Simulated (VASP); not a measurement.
Write the native input for VASP 6.6.1 that does the following.

* Task: single point
* Functional: LDA
* Potentials or basis: VASP PAW LDA potentials, release 64 (Zr_sv, O)
* Cutoff: 600 eV
* k mesh: 8 × 8 × 8
* Occupations: gaussian, width 0.02 eV
* Spin: no spin polarisation
* Dipole correction: no
* Further INCAR settings: ALGO = Normal; EDIFF = 1e-06; NBANDS = 33

The structure of ZrO2 lies in POSCAR:

```
ZrO2
1.0
   -1.9593804765      1.9593804765      5.1051912043
    1.9593804765     -1.9593804765      5.1051912043
    1.9593804765      1.9593804765     -5.1051912043
Zr O
2 4
Direct
    0.0000000000      0.0000000000      0.0000000000
    0.7500000000      0.2500000000      0.5000000000
    0.7950809743      0.7950809743      0.0000000000
    0.2049190257      0.2049190257      0.0000000000
    0.9549190257      0.4549190257      0.5000000000
    0.5450809743      0.0450809743      0.5000000000
```

These files were run (other wordings do the same):

INCAR

```
ALGO     = Normal         # electronic algorithm
EDIFF    = 1E-6           # SCF threshold, eV
ENCUT    = 600            # plane-wave cutoff, eV
GGA_COMPAT= F            
ISIF     = 2              # what is computed and relaxed
ISMEAR   = 0              # smearing method
LASPH    = T              # aspherical terms in the spheres
LCHARG   = F              # write CHGCAR
LREAL    = F              # projectors in reciprocal space
LWAVE    = F              # write WAVECAR
NBANDS   = 33             # bands
NELM     = 120            # most SCF steps
PREC     = Accurate       # precision mode
SIGMA    = 0.02           # smearing width, eV
```

KPOINTS

```
k-points
0
Gamma
  8 8 8
```

Potentials or basis: VASP PAW LDA potentials, release 64 (Zr_sv, O).

The run is started by

```sh
$ cat potpaw_LDA.64/Zr_sv/POTCAR potpaw_LDA.64/O/POTCAR > POTCAR
$ mpirun -np 1 vasp_std > vasp.out
```

It gave:

```json
{
  "Pressure": "13.8 GPa",
  "Largest force": "0.016 eV/Å",
  "Band gap on the k mesh": "3.90 eV (least direct gap 4.10 eV)"
}
```

Caveat: the cell stands under pressure.

Run time: 8.4 min on 1 thread of Intel Xeon 8259CL, on a shared host, peak memory 0.35 GiB.
